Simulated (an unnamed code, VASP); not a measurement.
# BN in VASP and in the unnamed code

```
B N
1.0
     2.48435    0.00000    0.00000
    -1.24217    2.15151    0.00000
     0.00000    0.00000    7.14150
B N
2 2
Cartesian
  0.0000 1.4343 1.7854
  1.2422 0.7172 5.3561
  0.0000 1.4343 5.3561
  1.2422 0.7172 1.7854
```

Alike in both runs: task single point; functional LDA; k mesh 12 × 12 × 4; occupations gaussian, width 0.05 eV; no spin polarisation.

```csv
,VASP,unnamed code
version,VASP 6.6.1,unnamed code
potentials or method,"VASP PAW LDA potentials, release 64 (B, N), cutoff 520 eV","scalar-relativistic, plane waves, PAW"
valence electrons in the cell,16,16
```

```csv
,VASP,unnamed code,unnamed code less VASP
gap on the k mesh at the Fermi level (eV),4.23,4.24,+0.012
least direct gap on the mesh (eV),4.58,4.58,+0.006
pressure (GPa),1.1,0.6,-0.57
"traceless stress, the component that is largest in VASP (GPa)",-2.68,-1.95,+0.729
```

LDA's correlation is that of Perdew and Zunger in VASP and of Perdew and Wang (1992) in the unnamed code.

How long it took:

|  | VASP | unnamed code |
| --- | --- | --- |
| wall time | not given | 1.6 s |
| run on | 1 core | 1 thread |
| processor | AMD EPYC 9R45 (Zen 5) | Intel Xeon 6975P-C (Granite Rapids) |
| launch command | `mpirun -np 1 vasp_std > vasp.out` | `dft run input.yaml --threads 1 --pin off --max-ram 2048MiB --backend cpu --events-out ev --progress --plain --runs-dir out` |

Each run was timed once on a shared host, so it is rough. A run may also have computed things that aren't shown. The unnamed code was a development build.
